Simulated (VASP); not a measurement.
Set up this calculation in VASP 6.6.1, as the native input.

| Property | Result |
| --- | --- |
| Task | single point |
| Functional | PBE |
| Potentials or basis | VASP PAW PBE potentials, release 64 (Sc_sv) |
| Cutoff | 520 eV |
| k mesh | 13 × 13 × 13 |
| Occupations | fermi-dirac, width 0.03 eV |
| Spin | no spin polarisation |
| Dipole correction | no |
| Further INCAR settings | ALGO = Normal; EDIFF = 1e-07; NBANDS = 12 |

The structure of Sc lies in POSCAR:

```
Sc
1.0
    0.0000000000      2.3097181002      2.3097181002
    2.3097181002      0.0000000000      2.3097181002
    2.3097181002      2.3097181002      0.0000000000
Sc
1
Direct
    0.0000000000      0.0000000000      0.0000000000
```

This isn't the form of Sc at room conditions, which is hcp.

One way to write it, as run:

INCAR

```
  PREC = Accurate
  ENCUT = 520
  EDIFF = 1E-7
  ISMEAR = -1
  SIGMA = 0.03
  LREAL = F
  LASPH = T
  NELM = 100
  ALGO = Normal
  ISIF = 2
  LWAVE = F
  LCHARG = F
  GGA = PE
  NBANDS = 12
```

KPOINTS

```
regular mesh
0
Gamma
  13 13 13
```

Potentials or basis: VASP PAW PBE potentials, release 64 (Sc_sv).

Launch:

```console
$ cat potpaw_PBE.64/Sc_sv/POTCAR > POTCAR
$ mpirun -np 1 vasp_std > vasp.out
```

Results of the run:

```json
{"Pressure": "0.0 GPa", "Band gap on the k mesh": "zero (an odd number of electrons rules out a gap without spin polarisation)"}
```

It took 31 s on 1 thread of Intel Xeon 8259CL (shared host), peak memory 0.15 GiB.
